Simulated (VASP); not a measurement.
# HfOs (Pm-3m) in VASP: single point with LDA

Aim: the single point of HfOs with LDA.

Program: VASP 6.6.1. These are calculated values, not measurements. Logs are shortened: lines on timing, memory, paths and dates and some standing lists are left out, and cuts for length are marked.

## Step 1: The cell of the first run

It takes space group Pm-3m (No. 221, cubic). The conventional cell has a = 3.198 Å, b = 3.198 Å, c = 3.198 Å, α = 90.00°, β = 90.00°, γ = 90.00°. Within 3.7 Å of Hf (site symmetry m-3m) lie 8 Os at 2.77 Å and 6 Hf at 3.20 Å. Os (site symmetry m-3m) has 8 Hf at 2.77 Å and 6 Os at 3.20 Å within 3.7 Å.

## Step 2: Single point, LDA

Contents of INCAR:

```
SYSTEM = HfOs
  ALGO = Normal
  EDIFF = 1E-6
  ENCUT = 600
  GGA_COMPAT = .False.
  ISIF = 2
  ISMEAR = -1
  LASPH = .True.
  LCHARG = .False.
  LREAL = .False.
  LWAVE = .False.
  NBANDS = 16
  NELM = 120
  PREC = Accurate
  SIGMA = 0.08
```

Contents of KPOINTS:

```
k-points
0
Gamma
  10 10 10
  0 0 0
```

Contents of POSCAR:

```
HfOs
1.0
    3.1983684086      0.0000000000      0.0000000000
    0.0000000000      3.1983684086      0.0000000000
    0.0000000000      0.0000000000      3.1983684086
Hf Os
1 1
Direct
    0.0000000000      0.0000000000      0.0000000000
    0.5000000000      0.5000000000      0.5000000000
```

Potentials or basis: VASP PAW LDA potentials, release 64 (Hf_pv, Os).

Started as:

```bash
$ cat potpaw_LDA.64/Hf_pv/POTCAR potpaw_LDA.64/Os/POTCAR > POTCAR
$ mpirun -np 1 vasp_std > vasp.out
```

OUTCAR:

```text
SYSTEM = HfOs
   EDIFF = 1E-6
   ENCUT = 600
   ISIF = 2
   ISMEAR = -1
   LASPH = .True.
   LREAL = .False.
   NELM = 120
   PREC = Accurate

 ion  position               nearest neighbor table
   1  0.000  0.000  0.000-   2 2.77   2 2.77   2 2.77   2 2.77   2 2.77   2 2.77   2 2.77   2 2.77

   2  0.500  0.500  0.500-   1 2.77   1 2.77   1 2.77   1 2.77   1 2.77   1 2.77   1 2.77   1 2.77

  LATTYP: Found a simple cubic cell.
 ALAT       =     3.1983684086

  Lattice vectors:

 A1 = (   3.1983684086,   0.0000000000,   0.0000000000)
 A2 = (   0.0000000000,   3.1983684086,   0.0000000000)
 A3 = (   0.0000000000,   0.0000000000,   3.1983684086)

Analysis of symmetry for initial positions (statically):
=====================================================================
 Subroutine PRICEL returns:
 Original cell was already a primitive cell.

 Routine SETGRP: Setting up the symmetry group for a
 simple cubic supercell.

 Subroutine GETGRP returns: Found 48 space group operations
 (whereof 48 operations were pure point group operations)
 out of a pool of 48 trial point group operations.

The static configuration has the point symmetry O_h .

Analysis of symmetry for dynamics (positions and initial velocities):
=====================================================================
 Subroutine PRICEL returns:
 Original cell was already a primitive cell.

 Routine SETGRP: Setting up the symmetry group for a
 simple cubic supercell.

 Subroutine GETGRP returns: Found 48 space group operations
 (whereof 48 operations were pure point group operations)
 out of a pool of 48 trial point group operations.

The dynamic configuration has the point symmetry O_h .

 Subroutine INISYM returns: Found 48 space group operations
 (whereof 48 operations are pure point group operations),
 and found     1 'primitive' translations

----------------------------------------------------------------------------------------

                                     Primitive cell

  volume of cell :      32.7179

  direct lattice vectors                    reciprocal lattice vectors
     3.198368409  0.000000000  0.000000000     0.312659416  0.000000000  0.000000000
     0.000000000  3.198368409  0.000000000     0.000000000  0.312659416  0.000000000
     0.000000000  0.000000000  3.198368409     0.000000000  0.000000000  0.312659416

  length of vectors
     3.198368409  3.198368409  3.198368409     0.312659416  0.312659416  0.312659416

  position of ions in fractional coordinates (direct lattice)
     0.000000000  0.000000000  0.000000000
     0.500000000  0.500000000  0.500000000

  ion indices of the primitive-cell ions
   primitive index   ion index
                 1           1
                 2           2

----------------------------------------------------------------------------------------

 KPOINTS: k-points

Automatic generation of k-mesh.
 Grid dimensions read from file:
 generate k-points for:   10   10   10

 Generating k-lattice:

  Cartesian coordinates                     Fractional coordinates (reciprocal lattice)
     0.031265942  0.000000000  0.000000000     0.100000000  0.000000000  0.000000000
     0.000000000  0.031265942  0.000000000     0.000000000  0.100000000  0.000000000
     0.000000000  0.000000000  0.031265942     0.000000000  0.000000000  0.100000000

  Length of vectors
     0.031265942  0.031265942  0.031265942

  Shift w.r.t. Gamma in fractional coordinates (k-lattice)
     0.000000000  0.000000000  0.000000000

 Subroutine IBZKPT returns following result:
 ===========================================

 Found     56 irreducible k-points:

 Following reciprocal coordinates:
            Coordinates               Weight
  0.000000  0.000000  0.000000      1.000000
  0.100000  0.000000  0.000000      6.000000
  0.200000  0.000000  0.000000      6.000000
  0.300000  0.000000  0.000000      6.000000
  0.400000  0.000000  0.000000      6.000000
  0.500000  0.000000  0.000000      3.000000
[... 16 lines left out ...]
  0.200000  0.100000  0.100000     24.000000
  0.300000  0.100000  0.100000     24.000000
 [... further k-points ...]
   k-points           NKPTS =     56   k-points in BZ     NKDIM =     56   number of bands    NBANDS=     16
   number of dos      NEDOS =    301   number of ions     NIONS =      2
   total plane-waves  NPLWV =  21952
   dimension x,y,z NGX =    28 NGY =   28 NGZ =   28
   dimension x,y,z NGXF=    56 NGYF=   56 NGZF=   56
   ions per type =               1   1
   NGX,Y,Z   is equivalent  to a cutoff of  14.55, 14.55, 14.55 a.u.
   NGXF,Y,Z  is equivalent  to a cutoff of  29.11, 29.11, 29.11 a.u.
 SYSTEM =  HfOs
   PREC   = accura    normal or accurate (medium, high low for compatibility)
   ISTART =      0    job   : 0-new  1-cont  2-samecut
   ICHARG =      2    charge: 1-file 2-atom 10-const
   ISPIN  =      1    spin polarized calculation?
   LNONCOLLINEAR =      F non collinear calculations
   LSORBIT =      F    spin-orbit coupling
   LASPH  =      T    aspherical Exc in radial PAW
   ENCUT  =  600.0 eV  44.10 Ry    6.64 a.u.   6.39  6.39  6.39*2*pi/ulx,y,z
   NELM   =    120;   NELMIN=  2; NELMDL= -5     # of ELM steps
   EDIFF  = 0.1E-05   stopping-criterion for ELM
   LREAL  =      F    real-space projection
   EDIFFG = 0.1E-04   stopping-criterion for IOM
   NSW    =      0    number of steps for IOM
   IBRION =     -1    ionic relax: 0-MD 1-quasi-New 2-CG
   NFREE  =      0    steps in history (QN), initial steepest desc. (CG)
   ISIF   =      2    stress and relaxation
   ISYM   =      2    0-nonsym 1-usesym 2-fastsym
   POTIM  = 0.5000    time-step for ionic-motion
   TEBEG  =    0.0;   TEEND  =   0.0 temperature during run
   PSTRESS=    0.0 pullay stress
   NELECT =      18.0000    total number of electrons
   NUPDOWN=      -1.0000    fix difference up-down
   EMIN   =  10.00;   EMAX   =-10.00  energy-range for DOS
   EFERMI =   0.00;   METHOD = LEGACY
   ISMEAR =    -1;   SIGMA  =   0.08  broadening in eV -4-tet -1-fermi 0-gaus
   EFERMI_NEDOS =   21; number of points for ismear=-14 and -15
   IALGO  =     38    algorithm
   IMIX   =      4    mixing-type and parameters
     AMIX     =   0.40;   BMIX     =  1.00
     AMIX_MAG =   1.60;   BMIX_MAG =  1.00
  volume/ion in A,a.u.               =      16.36       110.40
  Fermi-wavevector in a.u.,A,eV,Ry     =   1.341438  2.534950 24.483074  1.799455
  Thomas-Fermi vector in A             =   2.469671
   LORBIT       =      0    0 simple, 1 ext, 2 COOP (PROOUT), +10 PAW based schemes
   GGA     = CA    functional components
   LHFCALC =     F    Hartree Fock is set to
   AEXX    =    0.0000 exact exchange contribution
   IVDW    =     0    specifies the selected vdW correction
   LEPSILON=     F    determine dielectric tensor
   LRPA    =     F    only Hartree local field effects (RPA)
 non-spin polarized calculation
  energy-cutoff  :      600.00
  volume of cell :       32.72
 maximum number of plane-waves:      1108
 NGX is ok and might be reduce to    28

 number of electron      18.0000000 magnetization

 Free energy of the ion-electron system (eV)
  ---------------------------------------------------
  ext. energy  EPLUGINS =         0.00000000
  ---------------------------------------------------
  free energy    TOTEN  =       -24.78798394 eV

  energy without entropy =      -24.78237341  energy(sigma->0) =      -24.78517868

 E-fermi :   7.4759     XC(G=0): -13.1280

 val. band max:        7.4222626202   @ k =   0.5000   0.1000   0.1000
 cond. band min:       7.6503181482   @ k =   0.5000   0.4000   0.1000
 fundamental gap:      0.2280555280
 Fermi energy:         7.4758905787

 k-point     1 :       0.0000    0.0000    0.0000
  band No.  band energies     occupation
      1     -22.6819      2.00000
      2     -22.6819      2.00000
      3     -22.6819      2.00000
      4      -1.7346      2.00000
      5       1.7993      2.00000
      6       1.7993      2.00000
[... 8 lines left out ...]
     15      15.8700      0.00000
     16      15.8700      0.00000

 k-point     2 :       0.1000    0.0000    0.0000
  band No.  band energies     occupation
      1     -22.7292      2.00000
      2     -22.6803      2.00000
      3     -22.6803      2.00000
      4      -1.4927      2.00000
      5       1.9092      2.00000
      6       1.9835      2.00000
[... 8 lines left out ...]
     15      15.0780      0.00000
     16      17.2281      0.00000

 k-point     3 :       0.2000    0.0000    0.0000
  band No.  band energies     occupation
      1     -22.8509      2.00000
      2     -22.6761      2.00000
      3     -22.6761      2.00000
      4      -0.8000      2.00000
      5       2.2305      2.00000
      6       2.4669      2.00000
[... 8 lines left out ...]
     15      13.6449      0.00000
     16      19.4632      0.00000

 k-point     4 :       0.3000    0.0000    0.0000
  band No.  band energies     occupation
      1     -22.9976      2.00000
      2     -22.6709      2.00000
      3     -22.6709      2.00000
      4       0.2457      2.00000
      5       2.7290      2.00000
      6       3.0194      2.00000
[... 8 lines left out ...]
     15      12.9925      0.00000
     16      19.6412      0.00000
[... 324 lines left out ...]
 k-point    22 :       0.1000    0.1000    0.1000
  band No.  band energies     occupation
      1     -22.7371      2.00000
      2     -22.7175      2.00000
      3     -22.7175      2.00000
      4      -1.0351      2.00000
      5       2.2332      2.00000
      6       2.2332      2.00000
[... 8 lines left out ...]
     15      17.1551      0.00000
     16      17.1566      0.00000

 k-point    23 :       0.2000    0.1000    0.1000
  band No.  band energies     occupation
      1     -22.8436      2.00000
      2     -22.7191      2.00000
      3     -22.7134      2.00000
      4      -0.3964      2.00000
      5       2.5152      2.00000
      6       2.7195      2.00000
[... 8 lines left out ...]
     15      15.7056      0.00000
     16      18.2882      0.00000

 k-point    24 :       0.3000    0.1000    0.1000
  band No.  band energies     occupation
      1     -22.9846      2.00000
      2     -22.7084      2.00000
      3     -22.7082      2.00000
      4       0.5468      2.00000
      5       2.9429      2.00000
      6       3.2327      2.00000
[... 8 lines left out ...]
     15      14.4482      0.00000
     16      19.6093      0.00000

 [... further k-points ...]

------------------------ aborting loop because EDIFF is reached ----------------------------------------

  FORCE on cell =-STRESS in cart. coord.  units (eV):
  Direction    XX          YY          ZZ          XY          YZ          ZX
  --------------------------------------------------------------------------------------
  -------------------------------------------------------------------------------------
  Total       -0.0404622     -0.0404622     -0.0404622     -0.0000000     -0.0000000     -0.0000000
  in kB       -1.9814129     -1.9814129     -1.9814129     -0.0000000     -0.0000000     -0.0000000
  external PRESSURE =      -1.9814129 kB  Pullay stress =       0.0000000 kB

 VOLUME and BASIS-vectors are now :
 -----------------------------------------------------------------------------
  energy-cutoff  :      600.00
  volume of cell :       32.72
      direct lattice vectors                 reciprocal lattice vectors
     3.198368409  0.000000000  0.000000000     0.312659416  0.000000000  0.000000000
     0.000000000  3.198368409  0.000000000     0.000000000  0.312659416  0.000000000
     0.000000000  0.000000000  3.198368409     0.000000000  0.000000000  0.312659416

 POSITION                                       TOTAL-FORCE (eV/Angst)
 -----------------------------------------------------------------------------------
      0.00000      0.00000      0.00000         0.000000      0.000000      0.000000
      1.59918      1.59918      1.59918         0.000000      0.000000      0.000000
 -----------------------------------------------------------------------------------
    total drift:                               -0.000000      0.000000      0.000000

  FREE ENERGIE OF THE ION-ELECTRON SYSTEM (eV)
  ---------------------------------------------------
  free  energy   TOTEN  =       -24.7879839401 eV

  energy  without entropy=      -24.7823734135  energy(sigma->0) =      -24.78517868
```

Run time: 27 s. Hardware: 1 thread of Intel Xeon 8481C, shared host; peak memory 0.17 GiB.

Results:

```yaml
Free_energy: -24.7880 eV
Pressure: -0.2 GPa
Band_gap_on_the_k_mesh: zero (bands 9 and 10 overlap by 1.42 eV)
```

Levels at points of the mesh, in eV from the Fermi level:
| k point | band 6 | band 7 | band 8 | band 9 | band 10 | band 11 | band 12 | band 13 |
| --- | --- | --- | --- | --- | --- | --- | --- | --- |
| (0.00, 0.00, 0.00) | -5.68 | -1.73 | -1.73 | -1.73 | 2.46 | 2.46 | 6.21 | 6.21 |
| (0.50, 0.00, 0.00) | -3.87 | -1.89 | -1.89 | -1.17 | -0.77 | 1.07 | 1.28 | 1.28 |
| (0.50, 0.50, 0.00) | -3.61 | -3.61 | 0.46 | 0.65 | 1.05 | 1.05 | 3.29 | 6.19 |
| (0.50, 0.50, 0.50) | -3.30 | -2.20 | -2.20 | -2.20 | 0.56 | 0.56 | 4.43 | 6.43 |

Caveat: spin-orbit coupling is left out, which moves the levels of the heavy elements.

The gap in the log of VASP goes by the Fermi energy; the results here count the filled bands.